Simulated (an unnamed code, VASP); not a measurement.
**Two plane-wave programs on In2Se3**

```
In Se
1.0
     3.95522    0.00000    0.00000
    -1.97761    3.42532    0.00000
     0.00000    0.00000    9.54470
In Se
2 3
Direct
  0.33333 0.66667 0.80524
  0.66667 0.33333 0.19476
  0.00000 0.00000 0.00000
  0.33333 0.66667 0.33399
  0.66667 0.33333 0.66601
```

Alike in both runs: functional r2SCAN; dispersion rVV10; k mesh 12 × 12 × 4; occupations gaussian, width 0.02 eV; no spin polarisation.

The unnamed code relaxed the structure, and its values are those at the end. VASP's run is a single point on that final structure, the one shown.

|  | VASP | unnamed code |
| --- | --- | --- |
| version | VASP 6.6.1 | unnamed code |
| potentials or method | VASP PAW PBE potentials, release 64 (In_d, Se) | scalar-relativistic, plane waves, PAW |
| plane-wave cutoff (eV) | 550 | 500 |
| valence electrons in the cell | 44 | 74 |

```tsv
	VASP	unnamed code	unnamed code less VASP
gap on the k mesh at the Fermi level (eV)	0.28	0.29	+0.015
least direct gap on the mesh (eV)	0.82	0.83	+0.012
pressure (GPa)	0.3	0.0	-0.25
rms of the force components (eV/Å)	0.008	0.000	-0.0080
```

VASP's potentials were made for PBE, not for r2SCAN. VASP's potentials hold 44 valence electrons a cell and the unnamed code's 74, so a difference there can come from the potentials and not from the codes.

Time and hardware:

|  | unnamed code | VASP |
| --- | --- | --- |
| wall time | 148 s | not given |
| run on | 4 threads | 1 core |
| processor | Intel Xeon Platinum 8259CL (Skylake/Cascade Lake) | virtual AMD Turin |
| launch command | `dft run input.yaml --threads 4 --pin off --max-ram 10240MiB --backend cpu --events-out ev --progress --plain --runs-dir out` | `mpirun -np 1 vasp_std > vasp.out` |

Each time is that of a single run on a host shared with other jobs, which can slow it. The unnamed code's time covers its whole relaxation, of 8 steps. The unnamed code was a development build.
